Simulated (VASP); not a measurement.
# CsEu (P-6m2) in VASP: notebook

The runs below take CsEu through single point, with PBE, BLYP.

All numbers are computed with VASP 6.6.1; they aren't measurements. Logs are shortened: lines on timing, memory, paths and dates and some standing lists are left out, and cuts for length are marked.

### Step 1. The cell of the first run

Symmetry: P-6m2, No. 187, hexagonal system. The conventional cell has a = 4.464 Å, b = 4.464 Å, c = 8.009 Å, α = 90.00°, β = 90.00°, γ = 120.00°. Within 5.9 Å of Cs (site symmetry -6m2) lie 6 Cs at 4.46 Å and 6 Eu at 4.76 Å. Within 5.9 Å of Eu (site symmetry -6m2) lie 6 Eu at 4.46 Å and 6 Cs at 4.76 Å.

### Step 2. Single point, PBE, collinear spin, ferromagnetic start

The input, INCAR:

```
SYSTEM = CsEu
PREC = Accurate ; ENCUT = 520
EDIFF = 1E-7 ; ISMEAR = 1
SIGMA = 0.3 ; LREAL = .False.
LASPH = .True. ; NELM = 150
ALGO = Normal ; ISIF = 2
LWAVE = .False. ; LCHARG = .True.
ISPIN = 2 ; MAGMOM = 0 7
LORBIT = 11 ; LMAXMIX = 6
GGA = PE ; LELF = .True.
LVHAR = .True. ; NBANDS = 24
```

The input, KPOINTS:

```
regular mesh
0
Gamma
  6 6 3
  0 0 0
```

The input, POSCAR:

```
CsEu
1.0
    4.4644198800      0.0000000000      0.0000000000
   -2.2322099400      3.8663010300      0.0000000000
    0.0000000000      0.0000000000      8.0086310000
Cs Eu
1 1
Direct
    0.0000000000      0.0000000000      0.5000000000
    0.6666666667      0.3333333333      0.0000000000
```

Potentials or basis: VASP PAW PBE potentials, release 64 (Cs_sv, Eu).

Command:

```console
> cat potpaw_PBE.64/Cs_sv/POTCAR potpaw_PBE.64/Eu/POTCAR > POTCAR
> mpirun -np 1 vasp_std > vasp.out
```

OUTCAR:

```text
SYSTEM = CsEu
   PREC = Accurate
   ENCUT = 520
   EDIFF = 1E-7
   ISMEAR = 1
   LREAL = .False.
   LASPH = .True.
   NELM = 150
   ISIF = 2
   ISPIN = 2
   LORBIT = 11
   GGA = PE

 ion  position               nearest neighbor table
   1  0.000  0.000  0.500-
   2  0.667  0.333  0.000-

  LATTYP: Found a hexagonal cell.
 ALAT       =     4.4644198800
 C/A-ratio  =     1.7938794323

  Lattice vectors:

 A1 = (   4.4644198800,   0.0000000000,   0.0000000000)
 A2 = (  -2.2322099400,   3.8663010300,   0.0000000000)
 A3 = (   0.0000000000,   0.0000000000,   8.0086310000)

Analysis of symmetry for initial positions (statically):
=====================================================================
 Subroutine PRICEL returns:
 Original cell was already a primitive cell.

 Routine SETGRP: Setting up the symmetry group for a
 hexagonal supercell.

 Subroutine GETGRP returns: Found 12 space group operations
 (whereof 12 operations were pure point group operations)
 out of a pool of 24 trial point group operations.

The static configuration has the point symmetry D_3h.

Analysis of symmetry for dynamics (positions and initial velocities):
=====================================================================
 Subroutine PRICEL returns:
 Original cell was already a primitive cell.

 Routine SETGRP: Setting up the symmetry group for a
 hexagonal supercell.

 Subroutine GETGRP returns: Found 12 space group operations
 (whereof 12 operations were pure point group operations)
 out of a pool of 24 trial point group operations.

The dynamic configuration has the point symmetry D_3h.

Analysis of structural, dynamic, and magnetic symmetry:
=====================================================================
 Subroutine PRICEL returns:
 Original cell was already a primitive cell.

 Routine SETGRP: Setting up the symmetry group for a
 hexagonal supercell.

 Subroutine GETGRP returns: Found 12 space group operations
 (whereof 12 operations were pure point group operations)
 out of a pool of 24 trial point group operations.

The overall configuration has the point symmetry D_3h.

 Subroutine INISYM returns: Found 12 space group operations
 (whereof 12 operations are pure point group operations),
[... 101 lines left out ...]
   EFERMI_NEDOS =   21; number of points for ismear=-14 and -15
   IALGO  =     38    algorithm
   IMIX   =      4    mixing-type and parameters
     AMIX     =   0.40;   BMIX     =  1.00
     AMIX_MAG =   1.60;   BMIX_MAG =  1.00
  volume/ion in A,a.u.               =      69.12       466.43
  Fermi-wavevector in a.u.,A,eV,Ry     =   0.937979  1.772523 11.970459  0.879804
  Thomas-Fermi vector in A             =   2.065144
   LORBIT       =     11    0 simple, 1 ext, 2 COOP (PROOUT), +10 PAW based schemes
   GGA     = PE    functional components
   LHFCALC =     F    Hartree Fock is set to
   AEXX    =    0.0000 exact exchange contribution
   IVDW    =     0    specifies the selected vdW correction
   LEPSILON=     F    determine dielectric tensor
   LRPA    =     F    only Hartree local field effects (RPA)
 spin polarized calculation
 Methfessel and Paxton  Order N= 1 SIGMA  =   0.30
  energy-cutoff  :      520.00
  volume of cell :      138.24
 maximum number of plane-waves:      3748
 NGX is ok and might be reduce to    36
   NGX = 17   NGY = 17   NGZ = 29

 number of electron      25.9999998 magnetization       7.5074642

 Free energy of the ion-electron system (eV)
  ---------------------------------------------------
  ext. energy  EPLUGINS =         0.00000000
  ---------------------------------------------------
  free energy    TOTEN  =       -11.63464153 eV

  energy without entropy =      -11.71692659  energy(sigma->0) =      -11.66206988

 E-fermi :   1.2633     XC(G=0):  -6.9446

 val. band max:        1.2631110843   @ k =   0.3333   0.3333   0.0000
 cond. band min:       1.2874292589   @ k =   0.5000  -0.0000   0.0000
 fundamental gap:      0.0243181746
 Fermi energy:         1.2632511825

 spin component 1

 k-point     1 :       0.0000    0.0000    0.0000
  band No.  band energies     occupation
      1     -40.6684      1.00000
      2     -22.2797      1.00000
      3     -19.5525      1.00000
      4     -19.4594      1.00000
      5     -19.4594      1.00000
      6      -9.0832      1.00000
[... 367 lines left out ...]
     23       4.1691     -0.00000
     24       4.2636     -0.00000
 Fermi energy:         1.2632511825

 spin component 2

 k-point     1 :       0.0000    0.0000    0.0000
  band No.  band energies     occupation
      1     -37.4726      1.00000
      2     -22.2669      1.00000
      3     -17.2183      1.00000
      4     -17.1175      1.00000
      5     -17.1175      1.00000
      6      -9.0594      1.00000
[... 367 lines left out ...]
     23       5.8556     -0.00000
     24       5.9019     -0.00000

------------------------ aborting loop because EDIFF is reached ----------------------------------------

  FORCE on cell =-STRESS in cart. coord.  units (eV):
  Direction    XX          YY          ZZ          XY          YZ          ZX
  --------------------------------------------------------------------------------------
  -------------------------------------------------------------------------------------
  Total       -0.1892591     -0.1892591     -0.1778820     -0.0000000     -0.0000000      0.0000000
  in kB       -2.1935536     -2.1935536     -2.0616911     -0.0000000     -0.0000000      0.0000000
  external PRESSURE =      -2.1495995 kB  Pullay stress =       0.0000000 kB

 VOLUME and BASIS-vectors are now :
 -----------------------------------------------------------------------------
  energy-cutoff  :      520.00
  volume of cell :      138.24
      direct lattice vectors                 reciprocal lattice vectors
     4.464419880  0.000000000  0.000000000     0.223993268  0.129322574  0.000000000
    -2.232209940  3.866301030  0.000000000     0.000000000  0.258645147  0.000000000
     0.000000000  0.000000000  8.008631000     0.000000000  0.000000000  0.124865286

 POSITION                                       TOTAL-FORCE (eV/Angst)
 -----------------------------------------------------------------------------------
      0.00000      0.00000      4.00432         0.000000     -0.000000      0.000000
      2.23221      1.28877      0.00000        -0.000000      0.000000      0.000000
 -----------------------------------------------------------------------------------
    total drift:                               -0.000000      0.000000      0.000000

  FREE ENERGIE OF THE ION-ELECTRON SYSTEM (eV)
  ---------------------------------------------------
  free  energy   TOTEN  =       -11.6346415302 eV

  energy  without entropy=      -11.7169265853  energy(sigma->0) =      -11.66206988

 total charge

# of ion       s       p       d       f       tot
--------------------------------------------------
    1        1.859   4.660   0.034   0.000   6.553
    2        2.081   5.732   0.132   6.804  14.749
--------------------------------------------------
tot          3.940  10.392   0.166   6.804  21.302

 magnetization (x)

# of ion       s       p       d       f       tot
--------------------------------------------------
    1        0.004   0.003   0.007   0.000   0.014
    2       -0.005  -0.107   0.078   6.804   6.771
--------------------------------------------------
tot         -0.001  -0.104   0.086   6.804   6.785
```

stdout:

```text
POSCAR found type information on POSCAR CsEu
 POSCAR found :  2 types and       2 ions
 scaLAPACK will be used
 LDA part: xc-table for (Slater+PW92), standard interpolation
 POSCAR, INCAR and KPOINTS ok, starting setup
 FFT: planning ... GRIDC
 FFT: planning ... GRID_SOFT
 FFT: planning ... GRID
 WAVECAR not read
 entering main loop
```

It took 5.6 min on 1 thread of Oxide Virtual Turin-like, shared host; peak memory 0.34 GiB.

Results:

- Free energy: -11.6346 eV
- Pressure: -0.2 GPa
- Net moment: 7.51 μB per cell
- Site moments: Cs +0.01; Eu +6.77 μB
- Valence electrons inside the program's atomic spheres: Cs 6.55; Eu 14.75

Caveat: spin-orbit coupling is left out, which moves the levels of the heavy elements; without U or exact exchange the f levels are misplaced, which can close gaps and shift moments and volumes. The state reached can hang on the start; a lower one may exist.

### Step 3. Single point, BLYP, collinear spin, ferromagnetic start

The input, INCAR:

```
SYSTEM = CsEu
PREC = Accurate
ENCUT = 520
EDIFF = 1E-7
ISMEAR = 1
SIGMA = 0.3
LREAL = .FALSE.
LASPH = .TRUE.
NELM = 150
ALGO = Normal
ISIF = 2
LWAVE = .FALSE.
LCHARG = .FALSE.
ISPIN = 2
MAGMOM = 0 7
LORBIT = 11
LMAXMIX = 6
GGA = B5
ALDAX = 1.0
AGGAX = 1.0
AGGAC = 1.0
ALDAC = 0.0
NBANDS = 24
```

The input, KPOINTS:

```
regular mesh
0
G
  6 6 3
  0 0 0
```

POSCAR is that of step 2.

Potentials or basis: VASP PAW PBE potentials, release 64 (Cs_sv, Eu).

Command:

```console
> cat potpaw_PBE.64/Cs_sv/POTCAR potpaw_PBE.64/Eu/POTCAR > POTCAR
> mpirun -np 1 vasp_std > vasp.out
```

Run time: 6.2 min. Hardware: 1 thread of Oxide Virtual Turin-like, shared host; peak memory 0.34 GiB.

It converged, with:

```
Free energy                                           : -10.3721 eV
Pressure                                              : 0.3 GPa
Net moment                                            : 7.43 μB per cell
Site moments                                          : Cs +0.01; Eu +6.80 μB
Valence electrons inside the program's atomic spheres : Cs 6.58; Eu 14.75
```

Levels at points of the mesh, in eV from the Fermi level:
Spin up:
```csv
k point,band 15,band 16,band 17,band 18,band 19,band 20
"(0.00, 0.00, 0.00)",-0.26,-0.26,-0.25,0.55,1.45,1.48
"(0.50, 0.00, 0.00)",-0.26,-0.25,-0.05,0.03,0.53,1.21
```
Spin down:
```csv
k point,band 6,band 7,band 8,band 9,band 10,band 11,band 12,band 13
"(0.00, 0.00, 0.00)",-10.54,-10.29,-10.29,-2.72,-0.53,0.85,1.84,2.21
"(0.50, 0.00, 0.00)",-10.94,-10.44,-10.43,-0.49,0.18,0.39,0.84,1.52
```

Caveat: the PAW data sets were made with another functional, which shifts forces and pressure a little; spin-orbit coupling is left out, which moves the levels of the heavy elements; without U or exact exchange the f levels are misplaced, which can close gaps and shift moments and volumes.
